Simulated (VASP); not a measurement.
Set up this calculation in VASP 6.6.1, as the native input.

| Quantity | Value |
| --- | --- |
| Task | single point |
| Functional | PBE |
| Potentials or basis | VASP PAW PBE potentials, release 64 (B, P) |
| Cutoff | 500 eV |
| k mesh | 15 × 15 × 15 |
| Occupations | fermi-dirac, width 0.05 eV |
| Spin | no spin polarisation |
| Dipole correction | no |
| Further INCAR settings | ALGO = Normal; EDIFF = 1e-06; NBANDS = 11 |

The structure of BP lies in POSCAR:

```
BP
1.0
    0.0000000000      2.2690000000      2.2690000000
    2.2690000000      0.0000000000      2.2690000000
    2.2690000000      2.2690000000      0.0000000000
B P
1 1
Direct
    0.0000000000      0.0000000000      0.0000000000
    0.7764433671      0.7764433671      0.7235566329
```

This cell differs from its parent crystal: atom 2 (P) moved by [0.0, 0.0, 0.12] A.

One way to write it, as run:

INCAR

```
  PREC = Accurate
  ENCUT = 500
  EDIFF = 1E-6
  ISMEAR = -1
  SIGMA = 0.05
  LREAL = False
  LASPH = True
  NELM = 120
  ALGO = Normal
  ISIF = 2
  LWAVE = False
  LCHARG = False
  GGA = PE
  NBANDS = 11
  GGA_COMPAT = False
```

KPOINTS

```
regular mesh
0
Gamma
  15 15 15
```

Potentials or basis: VASP PAW PBE potentials, release 64 (B, P).

Command:

```console
$ cat potpaw_PBE.64/B/POTCAR potpaw_PBE.64/P/POTCAR > POTCAR
$ mpirun -np 1 vasp_std > vasp.out
```

It gave:

| Property | Result |
| --- | --- |
| Pressure | 2.2 GPa |
| Largest force | 2.243 eV/Å |
| Band gap on the k mesh | 0.18 eV (least direct gap 1.86 eV) |

Caveat: the cell differs from its parent crystal (atom 2 (P) moved by [0.0, 0.0, 0.12] A); semilocal functionals underestimate gaps, and a narrow one can read as zero; forces of over 1 eV/Å act on the atoms, so gaps and moduli don't describe the material at rest.

Wall time 110 s on 1 thread of Intel Xeon 8259CL, with other jobs on the host, peak memory 0.23 GiB.
